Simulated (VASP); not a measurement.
# W3N4 (Pm-3m) in VASP: single point with LDA+U

Aim: the single point of W3N4 with LDA+U.

Program: VASP 6.6.1. These are calculated values, not measurements. Logs are shortened: lines on timing, memory, paths and dates and some standing lists are left out, and cuts for length are marked.

## (1) The cell of the first run

The structure is cubic, space group Pm-3m (No. 221). The conventional cell has a = 4.122 Å, b = 4.122 Å, c = 4.122 Å, α = 90.00°, β = 90.00°, γ = 90.00°. W (site symmetry 4/mmm) has 6 N at 2.06 Å within 2.7 Å. N (site symmetry m-3m) has 6 W at 2.06 Å within 2.7 Å. N (site symmetry 4/mmm) has 4 W at 2.06 Å within 2.7 Å.

## (2) Single point, LDA+U, collinear spin, ferrimagnetic start

INCAR

```
SYSTEM = W3N4
ALGO = Normal
EDIFF = 1E-6
ENCUT = 520
ISIF = 2
ISMEAR = 0
ISPIN = 2
LASPH = .TRUE.
LCHARG = .FALSE.
LDAU = .TRUE.
LDAUJ = 0.9 0
LDAUL = 2 -1
LDAUPRINT = 1
LDAUTYPE = 1
LDAUU = 8 0
LMAXMIX = 4
LORBIT = 11
LREAL = .FALSE.
LWAVE = .FALSE.
MAGMOM = 1.1 1.2 0.81 0.25 -0.07 -0.08 -0.01
NBANDS = 44
NELM = 150
NUPDOWN = 5.4
PREC = Accurate
SIGMA = 0.05
```

KPOINTS

```
k-points
0
G
  5 5 5
  0 0 0
```

POSCAR

```
W3N4
1.0
    4.1219995300      0.0000000000      0.0000000000
    0.0000000000      4.1219995300      0.0000000000
    0.0000000000      0.0000000000      4.1219995300
W N
3 4
Direct
    0.5000000000      0.5000000000      0.0000000000
    0.0000000000      0.5000000000      0.5000000000
    0.5000000000      0.0000000000      0.5000000000
    0.5000000000      0.5000000000      0.5000000000
    0.5000000000      0.0000000000      0.0000000000
    0.0000000000      0.5000000000      0.0000000000
    0.0000000000      0.0000000000      0.5000000000
```

Potentials or basis: VASP PAW LDA potentials, release 64 (W_sv, N).

The run is started by

```
> cat potpaw_LDA.64/W_sv/POTCAR potpaw_LDA.64/N/POTCAR > POTCAR
> mpirun -np 1 vasp_std > vasp.out
```

OUTCAR:

```text
SYSTEM = W3N4
   EDIFF = 1E-6
   ENCUT = 520
   ISIF = 2
   ISMEAR = 0
   ISPIN = 2
   LASPH = .TRUE.
   LORBIT = 11
   LREAL = .FALSE.
   NELM = 150
   NUPDOWN = 5.4
   PREC = Accurate

 ion  position               nearest neighbor table
   1  0.500  0.500  0.000-   4 2.06   5 2.06   6 2.06   4 2.06   5 2.06   6 2.06   3 2.91   3 2.91
                             3 2.91   2 2.91   3 2.91   2 2.91   2 2.91   2 2.91
   2  0.000  0.500  0.500-   4 2.06   6 2.06   7 2.06   6 2.06   7 2.06   4 2.06   3 2.91   3 2.91
                             1 2.91   1 2.91   3 2.91   1 2.91   1 2.91   3 2.91
   3  0.500  0.000  0.500-   4 2.06   5 2.06   7 2.06   5 2.06   4 2.06   7 2.06   2 2.91   1 2.91
                             2 2.91   1 2.91   1 2.91   2 2.91   1 2.91   2 2.91
   4  0.500  0.500  0.500-   1 2.06   2 2.06   3 2.06   1 2.06   3 2.06   2 2.06
   5  0.500  0.000  0.000-   1 2.06   3 2.06   3 2.06   1 2.06
   6  0.000  0.500  0.000-   1 2.06   2 2.06   2 2.06   1 2.06
   7  0.000  0.000  0.500-   2 2.06   3 2.06   2 2.06   3 2.06

  LATTYP: Found a simple cubic cell.
 ALAT       =     4.1219995300

  Lattice vectors:

 A1 = (   4.1219995300,   0.0000000000,   0.0000000000)
 A2 = (   0.0000000000,   4.1219995300,   0.0000000000)
 A3 = (   0.0000000000,   0.0000000000,   4.1219995300)

Analysis of symmetry for initial positions (statically):
=====================================================================
 Subroutine PRICEL returns:
 Original cell was already a primitive cell.

 Routine SETGRP: Setting up the symmetry group for a
 simple cubic supercell.

 Subroutine GETGRP returns: Found 48 space group operations
 (whereof 48 operations were pure point group operations)
 out of a pool of 48 trial point group operations.

The static configuration has the point symmetry O_h .

Analysis of symmetry for dynamics (positions and initial velocities):
=====================================================================
 Subroutine PRICEL returns:
 Original cell was already a primitive cell.

 Routine SETGRP: Setting up the symmetry group for a
 simple cubic supercell.

 Subroutine GETGRP returns: Found 48 space group operations
 (whereof 48 operations were pure point group operations)
 out of a pool of 48 trial point group operations.

The dynamic configuration has the point symmetry O_h .

Analysis of structural, dynamic, and magnetic symmetry:
=====================================================================
 Subroutine PRICEL returns:
 Original cell was already a primitive cell.

 Routine SETGRP: Setting up the symmetry group for a
 simple cubic supercell.

 Subroutine GETGRP returns: Found  8 space group operations
 (whereof  8 operations were pure point group operations)
 out of a pool of 48 trial point group operations.

The overall configuration has the point symmetry D_2h.

 Subroutine INISYM returns: Found  8 space group operations
 (whereof  8 operations are pure point group operations),
 and found     1 'primitive' translations

----------------------------------------------------------------------------------------

                                     Primitive cell

  volume of cell :      70.0364

  direct lattice vectors                    reciprocal lattice vectors
     4.121999530  0.000000000  0.000000000     0.242600707  0.000000000  0.000000000
     0.000000000  4.121999530  0.000000000     0.000000000  0.242600707  0.000000000
     0.000000000  0.000000000  4.121999530     0.000000000  0.000000000  0.242600707

  length of vectors
     4.121999530  4.121999530  4.121999530     0.242600707  0.242600707  0.242600707

  position of ions in fractional coordinates (direct lattice)
     0.500000000  0.500000000  0.000000000
     0.000000000  0.500000000  0.500000000
     0.500000000  0.000000000  0.500000000
     0.500000000  0.500000000  0.500000000
     0.500000000  0.000000000  0.000000000
     0.000000000  0.500000000  0.000000000
     0.000000000  0.000000000  0.500000000

  ion indices of the primitive-cell ions
   primitive index   ion index
                 1           1
                 2           2
                 3           3
                 4           4
                 5           5
                 6           6
                 7           7

[... 51 lines left out ...]
  0.400000  0.400000  0.200000      8.000000
 [... further k-points ...]
   k-points           NKPTS =     27   k-points in BZ     NKDIM =     27   number of bands    NBANDS=     44
   number of dos      NEDOS =    301   number of ions     NIONS =      7
   total plane-waves  NPLWV =  32768
   dimension x,y,z NGX =    32 NGY =   32 NGZ =   32
   dimension x,y,z NGXF=    64 NGYF=   64 NGZF=   64
   ions per type =               3   4
   NGX,Y,Z   is equivalent  to a cutoff of  12.91, 12.91, 12.91 a.u.
   NGXF,Y,Z  is equivalent  to a cutoff of  25.81, 25.81, 25.81 a.u.
 SYSTEM =  W3N4
   PREC   = accura    normal or accurate (medium, high low for compatibility)
   ISTART =      0    job   : 0-new  1-cont  2-samecut
   ICHARG =      2    charge: 1-file 2-atom 10-const
   ISPIN  =      2    spin polarized calculation?
   LNONCOLLINEAR =      F non collinear calculations
   LSORBIT =      F    spin-orbit coupling
   LASPH  =      T    aspherical Exc in radial PAW
   ENCUT  =  520.0 eV  38.22 Ry    6.18 a.u.   7.66  7.66  7.66*2*pi/ulx,y,z
   NELM   =    150;   NELMIN=  2; NELMDL= -5     # of ELM steps
   EDIFF  = 0.1E-05   stopping-criterion for ELM
   LREAL  =      F    real-space projection
   EDIFFG = 0.1E-04   stopping-criterion for IOM
   NSW    =      0    number of steps for IOM
   IBRION =     -1    ionic relax: 0-MD 1-quasi-New 2-CG
   NFREE  =      0    steps in history (QN), initial steepest desc. (CG)
   ISIF   =      2    stress and relaxation
   ISYM   =      2    0-nonsym 1-usesym 2-fastsym
   POTIM  = 0.5000    time-step for ionic-motion
   TEBEG  =    0.0;   TEEND  =   0.0 temperature during run
   PSTRESS=    0.0 pullay stress
   NELECT =      62.0000    total number of electrons
   NUPDOWN=       5.4000    fix difference up-down
   EMIN   =  10.00;   EMAX   =-10.00  energy-range for DOS
   EFERMI =   0.00;   METHOD = LEGACY
   ISMEAR =     0;   SIGMA  =   0.05  broadening in eV -4-tet -1-fermi 0-gaus
   EFERMI_NEDOS =   21; number of points for ismear=-14 and -15
   IALGO  =     38    algorithm
   IMIX   =      4    mixing-type and parameters
     AMIX     =   0.40;   BMIX     =  1.00
     AMIX_MAG =   1.60;   BMIX_MAG =  1.00
  volume/ion in A,a.u.               =      10.01        67.52
  Fermi-wavevector in a.u.,A,eV,Ry     =   1.571921  2.970500 33.619132  2.470936
  Thomas-Fermi vector in A             =   2.673433
   LORBIT       =     11    0 simple, 1 ext, 2 COOP (PROOUT), +10 PAW based schemes
 LDA+U is selected, type is set to LDAUTYPE =  1
   angular momentum for each species LDAUL =     2   -1
   U (eV)           for each species LDAUU =   8.0  0.0
   J (eV)           for each species LDAUJ =   0.9  0.0
   GGA     = CA    functional components
   LHFCALC =     F    Hartree Fock is set to
   AEXX    =    0.0000 exact exchange contribution
   IVDW    =     0    specifies the selected vdW correction
   LEPSILON=     F    determine dielectric tensor
   LRPA    =     F    only Hartree local field effects (RPA)
 spin polarized calculation
 Gauss-broadening in eV      SIGMA  =   0.05
  energy-cutoff  :      520.00
  volume of cell :       70.04
 maximum number of plane-waves:      1895
   NGX = 15   NGY = 15   NGZ = 15

atom =   1  type =  1  l = 2

 onsite density matrix

spin component  1
[... 83 lines left out ...]
  o =  0.1430  v =  0.0000  0.0000  0.0000  0.0000  0.0000  1.0000  0.0000  0.0000  0.0000  0.0000      0.0000  0.0000  0.0000  0.0000  0.0000  0.0000  0.0000  0.0000  0.0000  0.0000
  o =  0.1432  v =  0.0000  0.0000  0.0000  0.0000  0.0000  0.0000 -1.0000  0.0000  0.0000  0.0000      0.0000  0.0000  0.0000  0.0000  0.0000  0.0000  0.0000  0.0000  0.0000  0.0000
  o =  0.1460  v =  0.0000  0.0000  0.0000  0.0000  0.0000  0.0000  0.0000  0.0000 -1.0000  0.0000      0.0000  0.0000  0.0000  0.0000  0.0000  0.0000  0.0000  0.0000  0.0000  0.0000
  o =  0.2735  v =  0.0000  0.0000  0.0000  0.0000  0.0000  0.0000 -0.0000 -0.5001  0.0000 -0.8660      0.0000  0.0000  0.0000  0.0000  0.0000  0.0000  0.0000  0.0000  0.0000  0.0000
  o =  0.2755  v =  0.0000 -0.0000  0.4998 -0.0000  0.8662  0.0000  0.0000  0.0000  0.0000  0.0000      0.0000  0.0000  0.0000  0.0000  0.0000  0.0000  0.0000  0.0000  0.0000  0.0000
  o =  0.2925  v =  0.0000  0.0000  0.0000  0.0000  0.0000  0.0000 -0.0000 -0.8660  0.0000  0.5001      0.0000  0.0000  0.0000  0.0000  0.0000  0.0000  0.0000  0.0000  0.0000  0.0000
  o =  0.3224  v =  0.0000  0.0000 -0.8662 -0.0000  0.4998  0.0000  0.0000  0.0000  0.0000  0.0000      0.0000  0.0000  0.0000  0.0000  0.0000  0.0000  0.0000  0.0000  0.0000  0.0000
  o =  0.5341  v =  0.0000 -0.0000 -0.0000  1.0000  0.0000  0.0000  0.0000  0.0000  0.0000  0.0000      0.0000  0.0000  0.0000  0.0000  0.0000  0.0000  0.0000  0.0000  0.0000  0.0000
  o =  0.6576  v =  0.0000 -1.0000 -0.0000 -0.0000 -0.0000  0.0000  0.0000  0.0000  0.0000  0.0000      0.0000  0.0000  0.0000  0.0000  0.0000  0.0000  0.0000  0.0000  0.0000  0.0000
  o =  0.6583  v =  1.0000  0.0000  0.0000  0.0000  0.0000  0.0000  0.0000  0.0000  0.0000  0.0000      0.0000  0.0000  0.0000  0.0000  0.0000  0.0000  0.0000  0.0000  0.0000  0.0000

 number of electron      61.9999997 magnetization       5.3999922

 Free energy of the ion-electron system (eV)
  ---------------------------------------------------
  ext. energy  EPLUGINS =         0.00000000
  ---------------------------------------------------
  free energy    TOTEN  =       -54.57332118 eV

  energy without entropy =      -54.56824635  energy(sigma->0) =      -54.57078377

 E-fermi :   9.9671     XC(G=0): -13.6407

 val. band max:       11.6999519357   @ k =   0.4000   0.4000   0.2000
 cond. band min:      10.0321460058   @ k =  -0.4000   0.0000   0.2000
 fundamental gap:     -1.6678059299
 Fermi energy:        11.7781643507

 spin component 1

 k-point     1 :       0.0000    0.0000    0.0000
  band No.  band energies     occupation
      1     -64.2118      1.00000
      2     -64.1190      1.00000
      3     -64.1183      1.00000
      4     -29.3294      1.00000
      5     -29.3293      1.00000
      6     -29.3288      1.00000
[... 2201 lines left out ...]
     42      19.9545      0.00000
     43      20.1222      0.00000

 [... further k-points ...]

 [bands above 43 left out]

------------------------ aborting loop because EDIFF is reached ----------------------------------------

  FORCE on cell =-STRESS in cart. coord.  units (eV):
  Direction    XX          YY          ZZ          XY          YZ          ZX
  --------------------------------------------------------------------------------------
  -------------------------------------------------------------------------------------
  Total       22.8216030     22.8127534     22.8153207     -0.0000000      0.0000000      0.0000000
  in kB      522.0750219    521.8725743    521.9313042     -0.0000000      0.0000000      0.0000000
  external PRESSURE =     521.9596335 kB  Pullay stress =       0.0000000 kB

 VOLUME and BASIS-vectors are now :
 -----------------------------------------------------------------------------
  energy-cutoff  :      520.00
  volume of cell :       70.04
      direct lattice vectors                 reciprocal lattice vectors
     4.121999530  0.000000000  0.000000000     0.242600707  0.000000000  0.000000000
     0.000000000  4.121999530  0.000000000     0.000000000  0.242600707  0.000000000
     0.000000000  0.000000000  4.121999530     0.000000000  0.000000000  0.242600707

 POSITION                                       TOTAL-FORCE (eV/Angst)
 -----------------------------------------------------------------------------------
      2.06100      2.06100      0.00000         0.000000      0.000000      0.000000
      0.00000      2.06100      2.06100         0.000000      0.000000      0.000000
      2.06100      0.00000      2.06100         0.000000      0.000000      0.000000
      2.06100      2.06100      2.06100         0.000000      0.000000      0.000000
      2.06100      0.00000      0.00000         0.000000      0.000000      0.000000
      0.00000      2.06100      0.00000         0.000000      0.000000      0.000000
      0.00000      0.00000      2.06100         0.000000      0.000000      0.000000
 -----------------------------------------------------------------------------------
    total drift:                                0.000000     -0.000000     -0.000000

  FREE ENERGIE OF THE ION-ELECTRON SYSTEM (eV)
  ---------------------------------------------------
  free  energy   TOTEN  =       -54.5733211808 eV

  energy  without entropy=      -54.5682463502  energy(sigma->0) =      -54.57078377

 total charge

# of ion       s       p       d       tot
------------------------------------------
    1        2.349   6.448   3.388  12.185
    2        2.349   6.448   3.388  12.186
    3        2.349   6.448   3.388  12.185
    4        1.229   2.717   0.000   3.946
    5        1.236   2.544   0.000   3.779
    6        1.236   2.544   0.000   3.779
    7        1.236   2.544   0.000   3.779
--------------------------------------------------
tot         11.983  29.693  10.164  51.840

 magnetization (x)

# of ion       s       p       d       tot
------------------------------------------
    1        0.020   0.004   1.437   1.461
    2        0.020   0.004   1.437   1.462
    3        0.020   0.004   1.437   1.461
    4        0.006   0.166   0.000   0.172
    5       -0.001   0.052   0.000   0.050
    6       -0.001   0.052   0.000   0.051
    7       -0.001   0.052   0.000   0.051
--------------------------------------------------
tot          0.063   0.333   4.311   4.707
```

Run time: 2.6 min. Hardware: 1 thread of AMD EPYC 7R43 (Zen 3), shared host; peak memory 0.21 GiB.

Results:

```
Free energy                                           : -54.5733 eV
Pressure                                              : 52.2 GPa
Net moment                                            : 5.40 μB per cell
Site moments                                          : W +1.46; N +0.17, +0.05 μB
Valence electrons inside the program's atomic spheres : W 12.19; N 3.95, 3.78
```

Eigenvalues of the final occupation matrices:
```csv
site,spin,trace,eigenvalues
site 1 d,1,2.45,0.28 0.32 0.53 0.66 0.66
site 1 d,2,1.00,0.14 0.14 0.15 0.27 0.29
site 2 d,1,2.45,0.28 0.32 0.53 0.66 0.66
site 2 d,2,1.00,0.14 0.14 0.15 0.27 0.29
site 3 d,1,2.45,0.28 0.32 0.53 0.66 0.66
site 3 d,2,1.00,0.14 0.14 0.15 0.27 0.29
```

Caveat: the moment is held away from its start; spin-orbit coupling is left out, which moves the levels of the heavy elements; the total moment is fixed, so each spin has its own Fermi level. The state reached can hang on the start; a lower one may exist.
